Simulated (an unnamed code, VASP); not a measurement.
## Ir in VASP and in the unnamed code

INCAR

```
  PREC = Accurate
  ENCUT = 600
  EDIFF = 1E-6
  ISMEAR = 0
  SIGMA = 0.1
  LREAL = F
  LASPH = T
  NELM = 60
  ALGO = Normal
  ISIF = 3
  LWAVE = F
  LCHARG = F
  GGA = PE
  IBRION = 2
  NSW = 90
  EDIFFG = -0.04
```

Contents of KPOINTS:

```
Automatic mesh
0
Gamma
  6 6 6
```

The input POSCAR:

```
Ir
1.0
    0.0000000000      2.8161934300      2.8161934300
    2.8161934300      0.0000000000      2.8161934300
    2.8161934300      2.8161934300      0.0000000000
Ir
3
Direct
    0.2500000000      0.2500000000      0.2500000000
    0.5000000000      0.5000000000      0.5000000000
    0.7500000000      0.7500000000      0.7500000000
```

Input for the unnamed code:

```yaml
crystal:
  lattice:
    - [0.0, 2.81619343, 2.81619343]
    - [2.81619343, 0.0, 2.81619343]
    - [2.81619343, 2.81619343, 0.0]
  atoms:
    - { symbol: Ir, position: [0.25, 0.25, 0.25] }
    - { symbol: Ir, position: [0.5, 0.5, 0.5] }
    - { symbol: Ir, position: [0.75, 0.75, 0.75] }
basis:
  ecutwfc: 420
kpoints:
  mp_grid: { grid: [6, 6, 6] }
hamiltonian:
  xc: pbe
scf:
  occupations: { method: gaussian, width: 0.1 }
  lower_state_search: "off"
output:
  forces: true
  stress: true
  eigenvalues: true
relax:
  adjacent_minimum: "off"
  f_tol: 0.04
  max_steps: 70
  cell: { stress_tol: 0.4 }
```

Alike in both runs: task relaxation of cell and atoms; functional PBE; k mesh 6 × 6 × 6; occupations gaussian, width 0.1 eV; no spin polarisation.

|  | VASP | unnamed code |
| --- | --- | --- |
| version | VASP 6.6.1 | unnamed code |
| potentials or method | VASP PAW PBE potentials, release 64 (Ir), cutoff 600 eV | scalar-relativistic, plane waves, PAW |
| valence electrons in the cell | 27 | 51 |

|  | VASP | unnamed code | unnamed code less VASP |
| --- | --- | --- | --- |
| gap on the k mesh at the Fermi level, each at its own relaxed structure (eV) | none | none | - |
| relaxed volume (Å³/atom) | 17.35 | 17.32 | -0.021 |
| relaxed cell length with the largest relative difference (Å) | 4.191 | 4.189 | -0.0017 |

A gap of «none» marks a metal or a gap that the smearing closes. VASP's potentials hold 27 valence electrons a cell and the unnamed code's 51, so a difference there can come from the potentials and not from the codes.

Neither program's run includes spin-orbit coupling. Noted on VASP's run: the volume moved by over 15 %.

Time and hardware:

- unnamed code: 13 s of wall time on 1 thread of an Intel Xeon at 2.5 GHz (Skylake/Cascade Lake), started by `dft run input.yaml --threads 1 --pin off --max-ram 2560MiB --backend cpu --events-out ev --progress --plain --runs-dir out`.

Each run was timed once on a host shared with other jobs, which can slow it. The unnamed code's time covers its whole relaxation, of 5 steps. The unnamed code was a development build.
